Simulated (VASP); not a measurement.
Hf, 3 atoms in the cell. It takes space group P6/mmm (No. 191, hexagonal). Conventional cell: a = 4.818 Å, b = 4.818 Å, c = 3.003 Å, α = 90.00°, β = 90.00°, γ = 120.00°. Within 3.7 Å of Hf (site symmetry -6m2) lie 11 Hf at 2.78 to 3.16 Å. Within 4.0 Å of Hf (site symmetry 6/mmm) lie 14 Hf at 3.00 to 3.16 Å. This isn't the form of Hf at room conditions, which is hcp.

* Program: VASP 6.6.1
* Task: single point
* Functional: r2SCAN
* Potentials or basis: VASP PAW PBE potentials, release 64 (Hf_pv)
* Cutoff: 550 eV
* k mesh: 12 × 12 × 14
* Occupations: gaussian, width 0.1 eV
* Spin: no spin polarisation
* Dipole correction: no
* Further INCAR settings: ALGO = Normal; EDIFF = 1e-06; NBANDS = 22

Potentials or basis: VASP PAW PBE potentials, release 64 (Hf_pv).

Run with:

```bash
$ cat potpaw_PBE.64/Hf_pv/POTCAR > POTCAR
$ cp INCAR.step1 INCAR
$ mpirun -np 1 vasp_std > vasp.out
$ cp INCAR.step2 INCAR
$ mpirun -np 1 vasp_std > vasp.out
```

Hardware: 1 thread of Oxide Virtual Turin-like Processor, with other jobs on the host.

Task: How long does it take, and how much memory?

Result: Run time: 17 min on 1 thread of Oxide Virtual Turin-like Processor, with other jobs on the host, peak memory 0.27 GiB. Counts: k points 152.
